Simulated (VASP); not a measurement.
Write the native input for VASP 6.6.1 that does the following.

```yaml
Task: single point
Functional: PBE
Potentials_or_basis: VASP PAW PBE potentials, release 64 (Si, N)
Cutoff: 600 eV
k_mesh: 2 × 2 × 4, shifted
Occupations: fermi-dirac, width 0.01 eV
Spin: no spin polarisation
Dipole_correction: no
Further_INCAR_settings: ALGO = Normal; EDIFF = 1e-06; NBANDS = 45
```

The structure of Si3N4 lies in POSCAR:

```
Si3N4
1.0
    7.6633883341      0.0000000029      0.0000000000
   -3.8316941696      6.6366889750      0.0000000000
    0.0000000000      0.0000000000      2.9261390000
Si N
6 8
Direct
    0.2322653823      0.8259746528      0.7494946880
    0.4058923794      0.2317096944      0.2527049467
    0.8253894001      0.5932134239      0.2522027582
    0.1746105999      0.4067865761      0.7477972418
    0.5941076206      0.7682903056      0.7472950533
    0.7677346177      0.1740253472      0.2505053120
    0.3339298775      0.6672247687      0.7428899807
    0.6660701225      0.3327752313      0.2571100193
    0.9695678155      0.6690730697      0.7523557260
    0.2994900953      0.9703015574      0.2502739288
    0.6703706277      0.7000641563      0.2476635027
    0.3296293723      0.2999358437      0.7523364973
    0.0304321845      0.3309269303      0.2476442740
    0.7005099047      0.0296984426      0.7497260712
```

The input as run:

INCAR

```
SYSTEM = Si3N4
PREC = Accurate
ENCUT = 600
EDIFF = 1E-6
ISMEAR = -1
SIGMA = 0.01
LREAL = .False.
LASPH = .True.
NELM = 120
ALGO = Normal
ISIF = 2
LWAVE = .False.
LCHARG = .True.
GGA = PE
LELF = .True.
LVHAR = .True.
NBANDS = 45
GGA_COMPAT = .False.
```

KPOINTS

```
Automatic mesh
0
Gamma
  2 2 4
  0.5 0.5 0.5
```

Potentials or basis: VASP PAW PBE potentials, release 64 (Si, N).

Launch:

```bash
$ cat potpaw_PBE.64/Si/POTCAR potpaw_PBE.64/N/POTCAR > POTCAR
$ mpirun -np 1 vasp_std > vasp.out
```

Results of the run:

```yaml
Pressure: -0.4 GPa
Largest_force: 0.170 eV/Å
Band_gap_on_the_k_mesh: 4.93 eV (least direct gap 5.30 eV)
```

Caveat: a shifted mesh leaves out Γ, where band edges can lie.

Run time: 7.3 min on 1 thread of Intel Xeon 8481C (shared host), peak memory 0.36 GiB.
